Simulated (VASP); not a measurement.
Input of a VASP 6.6.1 run:

The input INCAR:

```
SYSTEM = K
PREC     = Accurate       ! precision mode
ENCUT    = 520            ! plane-wave cutoff, eV
EDIFF    = 1E-7           ! SCF threshold, eV
ISMEAR   = 0              ! smearing method
SIGMA    = 0.1            ! smearing width, eV
LREAL    = .False.        ! projectors in reciprocal space
LASPH    = .True.         ! aspherical terms in the spheres
NELM     = 100            ! most SCF steps
ALGO     = Fast           ! electronic algorithm
ISIF     = 2              ! what is computed and relaxed
LWAVE    = .False.        ! write WAVECAR
LCHARG   = .False.        ! write CHGCAR
GGA      = PE             ! functional
NBANDS   = 36             ! bands
KPAR     = 4
```

File KPOINTS:

```
regular mesh
0
Gamma
  9 9 9
  0 0 0
```

Contents of POSCAR:

```
K
1.0
    9.4487579463      5.4552429438      1.5590200528
   -9.4487579463      5.4552429438      1.5590200528
    0.0000000000    -10.9104858875      1.5590200530
K
6
Direct
    0.4208740228      0.2704418023      0.0055055375
    0.0055055375      0.4208740228      0.2704418023
    0.2704418023      0.0055055375      0.4208740228
    0.5791259772      0.7295581977      0.9944944625
    0.9944944625      0.5791259772      0.7295581977
    0.7295581977      0.9944944625      0.5791259772
```

Potentials or basis: VASP PAW PBE potentials, release 64 (K_sv).

Launch:

```sh
$ cat potpaw_PBE.64/K_sv/POTCAR > POTCAR
$ mpirun -np 4 vasp_std > vasp.out
```

Predict the pressure.

0.0 GPa.

Estimate the band gap on the k mesh.

zero (bands 27 and 28 overlap by 1.14 eV).

Forces in eV/Å, atoms in the order of the input:
```
K    0.000  0.002  0.002
K   -0.002 -0.001  0.002
K    0.002 -0.001  0.002
K    0.000 -0.002 -0.002
K    0.002  0.001 -0.002
K   -0.002  0.001 -0.002
```

Run time: the PBE single point behind this (6 atoms in its input) took 61 min on 4 MPI ranks of Intel Xeon Platinum 8259CL (Skylake/Cascade Lake). The host was shared with other jobs.
